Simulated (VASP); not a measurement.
# C (Fd-3m) in VASP: relaxation of cell and atoms with r2SCAN

Aim: the relaxation of cell and atoms of C with r2SCAN.

Program: VASP 6.6.1. These are calculated values, not measurements. Logs are shortened: lines on timing, memory, paths and dates and some standing lists are left out, and cuts for length are marked.

### Step 1. The cell of the first run

It takes space group Fd-3m (No. 227, cubic). Conventional cell: a = 3.560 Å, b = 3.560 Å, c = 3.560 Å, α = 90.00°, β = 90.00°, γ = 90.00°. C (site symmetry -43m) has 4 C at 1.54 Å within 2.1 Å.

### Step 2. Relaxation of cell and atoms, r2SCAN

Input file POSCAR:

```
C
1.0
    0.0000000000      1.7801417897      1.7801417897
    1.7801417897      0.0000000000      1.7801417897
    1.7801417897      1.7801417897      0.0000000000
C
2
Direct
    0.0000000000      0.0000000000      0.0000000000
    0.2500000000      0.2500000000      0.2500000000
```

Input file INCAR.step1:

```
  PREC = Accurate
  ENCUT = 660
  ISMEAR = 0
  SIGMA = 0.01
  LREAL = False
  LASPH = True
  NELM = 120
  GGA = PE
  ALGO = Normal
  EDIFF = 1E-5
  LWAVE = True
  LCHARG = False
  GGA_COMPAT = False
  IBRION = 2
  ISIF = 3
  EDIFFG = -0.005
  NELMIN = 4
  NSW = 100
```

Input file INCAR.step2:

```
  PREC = Accurate
  ENCUT = 660
  EDIFF = 1E-7
  ISMEAR = 0
  SIGMA = 0.01
  LREAL = False
  LASPH = True
  NELM = 120
  ALGO = Normal
  ISIF = 3
  LWAVE = False
  LCHARG = False
  METAGGA = R2SCAN
  LMIXTAU = True
  IBRION = 2
  NSW = 80
  EDIFFG = -0.001
  ISTART = 1
  GGA_COMPAT = False
  NELMIN = 4
```

Input file KPOINTS:

```
Automatic mesh
0
Gamma
  12 12 12
```

Potentials or basis: VASP PAW PBE potentials, release 64 (C).

The run is started by

```sh
> cat potpaw_PBE.64/C/POTCAR > POTCAR
> cp INCAR.step1 INCAR
> mpirun -np 1 vasp_std > vasp.out
> cp INCAR.step2 INCAR
> mpirun -np 1 vasp_std > vasp.out
```

OUTCAR:

```text
PREC = Accurate
   ENCUT = 660
   EDIFF = 1E-7
   ISMEAR = 0
   LREAL = False
   LASPH = True
   NELM = 120
   ISIF = 3
   METAGGA = R2SCAN
   IBRION = 2
   NSW = 80
   EDIFFG = -0.001
   ISTART = 1
   NELMIN = 4

 ion  position               nearest neighbor table
   1  0.000  0.000  0.000-   2 1.54   2 1.54   2 1.54   2 1.54
   2  0.250  0.250  0.250-   1 1.54   1 1.54   1 1.54   1 1.54

  LATTYP: Found a face centered cubic cell.
 ALAT       =     3.5602835794

  Lattice vectors:

 A1 = (   0.0000000000,   1.7801417897,   1.7801417897)
 A2 = (   1.7801417897,   0.0000000000,   1.7801417897)
 A3 = (   1.7801417897,   1.7801417897,   0.0000000000)

Analysis of symmetry for initial positions (statically):
=====================================================================
 Subroutine PRICEL returns:
 Original cell was already a primitive cell.

 Routine SETGRP: Setting up the symmetry group for a
 face centered cubic supercell.

 Subroutine GETGRP returns: Found 48 space group operations
 (whereof 24 operations were pure point group operations)
 out of a pool of 48 trial point group operations.

The static configuration has the point symmetry T_d .
 The point group associated with its full space group is O_h .

Analysis of symmetry for dynamics (positions and initial velocities):
=====================================================================
 Subroutine PRICEL returns:
 Original cell was already a primitive cell.

 Routine SETGRP: Setting up the symmetry group for a
 face centered cubic supercell.

 Subroutine GETGRP returns: Found 48 space group operations
 (whereof 24 operations were pure point group operations)
 out of a pool of 48 trial point group operations.

The dynamic configuration has the point symmetry T_d .
 The point group associated with its full space group is O_h .

 Subroutine INISYM returns: Found 48 space group operations
 (whereof 24 operations are pure point group operations),
 and found     1 'primitive' translations

----------------------------------------------------------------------------------------

                                     Primitive cell

  volume of cell :      11.2822

  direct lattice vectors                    reciprocal lattice vectors
     0.000000000  1.780141790  1.780141790    -0.280876503  0.280876503  0.280876503
     1.780141790  0.000000000  1.780141790     0.280876503 -0.280876503  0.280876503
     1.780141790  1.780141790  0.000000000     0.280876503  0.280876503 -0.280876503

  length of vectors
     2.517500662  2.517500662  2.517500662     0.486492373  0.486492373  0.486492373

  position of ions in fractional coordinates (direct lattice)
     0.000000000  0.000000000  0.000000000
     0.250000000  0.250000000  0.250000000

  ion indices of the primitive-cell ions
   primitive index   ion index
                 1           1
                 2           2

----------------------------------------------------------------------------------------

 KPOINTS: Automatic mesh

Automatic generation of k-mesh.
 Grid dimensions read from file:
 generate k-points for:   12   12   12

 Generating k-lattice:

  Cartesian coordinates                     Fractional coordinates (reciprocal lattice)
    -0.023406375  0.023406375  0.023406375     0.083333333  0.000000000  0.000000000
     0.023406375 -0.023406375  0.023406375     0.000000000  0.083333333  0.000000000
     0.023406375  0.023406375 -0.023406375     0.000000000  0.000000000  0.083333333

  Length of vectors
     0.040541031  0.040541031  0.040541031

  Shift w.r.t. Gamma in fractional coordinates (k-lattice)
     0.000000000  0.000000000  0.000000000

 Subroutine IBZKPT returns following result:
 ===========================================

 Found     72 irreducible k-points:

 Following reciprocal coordinates:
            Coordinates               Weight
  0.000000  0.000000  0.000000      1.000000
  0.083333  0.000000  0.000000      8.000000
  0.166667  0.000000  0.000000      8.000000
  0.250000  0.000000  0.000000      8.000000
  0.333333  0.000000  0.000000      8.000000
  0.416667  0.000000  0.000000      8.000000
[... 16 lines left out ...]
  0.500000  0.166667  0.000000     24.000000
 -0.416667  0.166667  0.000000     24.000000
 [... further k-points ...]
   k-points           NKPTS =     72   k-points in BZ     NKDIM =     72   number of bands    NBANDS=      8
   number of dos      NEDOS =    301   number of ions     NIONS =      2
   total plane-waves  NPLWV =  13824
   dimension x,y,z NGX =    24 NGY =   24 NGZ =   24
   dimension x,y,z NGXF=    48 NGYF=   48 NGZF=   48
   ions per type =               2
   NGX,Y,Z   is equivalent  to a cutoff of  15.85, 15.85, 15.85 a.u.
   NGXF,Y,Z  is equivalent  to a cutoff of  31.70, 31.70, 31.70 a.u.
 SYSTEM =  unknown system
   PREC   = accura    normal or accurate (medium, high low for compatibility)
   ISTART =      1    job   : 0-new  1-cont  2-samecut
   ICHARG =      0    charge: 1-file 2-atom 10-const
   ISPIN  =      1    spin polarized calculation?
   LNONCOLLINEAR =      F non collinear calculations
   LSORBIT =      F    spin-orbit coupling
   LASPH  =      T    aspherical Exc in radial PAW
   ENCUT  =  660.0 eV  48.51 Ry    6.96 a.u.   5.27  5.27  5.27*2*pi/ulx,y,z
   NELM   =    120;   NELMIN=  4; NELMDL=  0     # of ELM steps
   EDIFF  = 0.1E-06   stopping-criterion for ELM
   LREAL  =      F    real-space projection
   EDIFFG = -.1E-02   stopping-criterion for IOM
   NSW    =     80    number of steps for IOM
   IBRION =      2    ionic relax: 0-MD 1-quasi-New 2-CG
   NFREE  =      1    steps in history (QN), initial steepest desc. (CG)
   ISIF   =      3    stress and relaxation
   ISYM   =      2    0-nonsym 1-usesym 2-fastsym
   POTIM  = 0.5000    time-step for ionic-motion
   TEBEG  =    0.0;   TEEND  =   0.0 temperature during run
   PSTRESS=    0.0 pullay stress
   NELECT =       8.0000    total number of electrons
   NUPDOWN=      -1.0000    fix difference up-down
   EMIN   =  10.00;   EMAX   =-10.00  energy-range for DOS
   EFERMI =   0.00;   METHOD = LEGACY
   ISMEAR =     0;   SIGMA  =   0.01  broadening in eV -4-tet -1-fermi 0-gaus
   EFERMI_NEDOS =   21; number of points for ismear=-14 and -15
   IALGO  =     38    algorithm
   IMIX   =      4    mixing-type and parameters
     AMIX     =   0.40;   BMIX     =  1.00
     AMIX_MAG =   1.60;   BMIX_MAG =  1.00
  volume/ion in A,a.u.               =       5.64        38.07
  Fermi-wavevector in a.u.,A,eV,Ry     =   1.459846  2.758708 28.996041  2.131149
  Thomas-Fermi vector in A             =   2.576365
   LORBIT       =      0    0 simple, 1 ext, 2 COOP (PROOUT), +10 PAW based schemes
   METAGGA = R2SCAN    functional components
   LHFCALC =     F    Hartree Fock is set to
   AEXX    =    0.0000 exact exchange contribution
   IVDW    =     0    specifies the selected vdW correction
   LEPSILON=     F    determine dielectric tensor
   LRPA    =     F    only Hartree local field effects (RPA)
 conjugate gradient relaxation of ions
 non-spin polarized calculation
 Gauss-broadening in eV      SIGMA  =   0.01
  energy-cutoff  :      660.00
  volume of cell :       11.28
 maximum number of plane-waves:       448
 NGX is ok and might be reduce to    24

--------------------------------------- Ionic step        1  -------------------------------------------

 number of electron       8.0000000 magnetization

 Free energy of the ion-electron system (eV)
  ---------------------------------------------------
  ext. energy  EPLUGINS =         0.00000000
  ---------------------------------------------------
  free energy    TOTEN  =       -19.66915690 eV

  energy without entropy =      -19.66915690  energy(sigma->0) =      -19.66915690

------------------------ aborting loop because EDIFF is reached ----------------------------------------

  FORCE on cell =-STRESS in cart. coord.  units (eV):
  Direction    XX          YY          ZZ          XY          YZ          ZX
  --------------------------------------------------------------------------------------
  -------------------------------------------------------------------------------------
  Total        0.0092959      0.0092959      0.0092959      0.0000000     -0.0000000      0.0000000
  in kB        1.3201010      1.3201010      1.3201010      0.0000000     -0.0000000      0.0000000
  external PRESSURE =       1.3201010 kB  Pullay stress =       0.0000000 kB
[... 57 lines left out ...]
  energy  without entropy=      -19.6691554947  energy(sigma->0) =      -19.66915549

--------------------------------------- Ionic step        3  -------------------------------------------

 number of electron       8.0000000 magnetization

 Free energy of the ion-electron system (eV)
  ---------------------------------------------------
  ext. energy  EPLUGINS =         0.00000000
  ---------------------------------------------------
  free energy    TOTEN  =       -19.66915801 eV

  energy without entropy =      -19.66915801  energy(sigma->0) =      -19.66915801

 E-fermi :   9.9214     XC(G=0): -14.2853

 val. band max:        9.7851128847   @ k =   0.0000   0.0000   0.0000
 cond. band min:      14.1411193454   @ k =   0.3333   0.3333   0.0000
 fundamental gap:      4.3560064607
 Fermi energy:         9.9213536800

 k-point     1 :       0.0000    0.0000    0.0000
  band No.  band energies     occupation
      1     -12.9802      2.00000
      2       9.7851      2.00000
      3       9.7851      2.00000
      4       9.7851      2.00000
      5      15.6353      0.00000
      6      15.6353      0.00000
      7      15.6353      0.00000
      8      23.7262      0.00000
[... 243 lines left out ...]
 k-point    24 :      -0.4167    0.1667    0.0000
  band No.  band energies     occupation
      1      -6.5572      2.00000
      2      -3.4604      2.00000
      3       3.9452      2.00000
      4       5.9590      2.00000
      5      17.7123      0.00000
      6      20.5828      0.00000
      7      21.5688      0.00000
      8      26.2334      0.00000

 [... further k-points ...]

------------------------ aborting loop because EDIFF is reached ----------------------------------------

  FORCE on cell =-STRESS in cart. coord.  units (eV):
  Direction    XX          YY          ZZ          XY          YZ          ZX
  --------------------------------------------------------------------------------------
  -------------------------------------------------------------------------------------
  Total        0.0009045      0.0009045      0.0009045     -0.0000000     -0.0000000      0.0000000
  in kB        0.1284097      0.1284097      0.1284097     -0.0000000     -0.0000000      0.0000000
  external PRESSURE =       0.1284097 kB  Pullay stress =       0.0000000 kB
[... 17 lines left out ...]
  FREE ENERGIE OF THE ION-ELECTRON SYSTEM (eV)
  ---------------------------------------------------
  free  energy   TOTEN  =       -19.6691580125 eV

  energy  without entropy=      -19.6691580125  energy(sigma->0) =      -19.66915801

 reached required accuracy - stopping structural energy minimisation
```

Run time: 98 s. Hardware: 1 thread of Intel Xeon 8481C, shared host; peak memory 0.13 GiB.

What came out:

| Property | Result |
| --- | --- |
| Free energy | -19.6692 eV |
| Relaxed volume | 5.64 Å³/atom |
| Relaxed cell | a = 2.518 Å, b = 2.518 Å, c = 2.518 Å, α = 60.00°, β = 60.00°, γ = 60.00° |
| Space group after relaxing (to 0.1 Å) | Fd-3m (No. 227) |
| Energy gained by relaxing | 0.0 meV/atom |
| Ionic steps | 3 |
| Pressure after relaxing | 0.0 GPa |
| Band gap on the k mesh | 4.36 eV (least direct gap 5.85 eV) |

Final structure:
```
CELL_PARAMETERS angstrom
0.00000 1.78030 1.78030
1.78030 0.00000 1.78030
1.78030 1.78030 0.00000
ATOMIC_POSITIONS crystal
C 0.00000 0.00000 0.00000
C 0.25000 0.25000 0.25000
```

Caveat: the PAW data sets were made with another functional, which shifts forces and pressure a little.
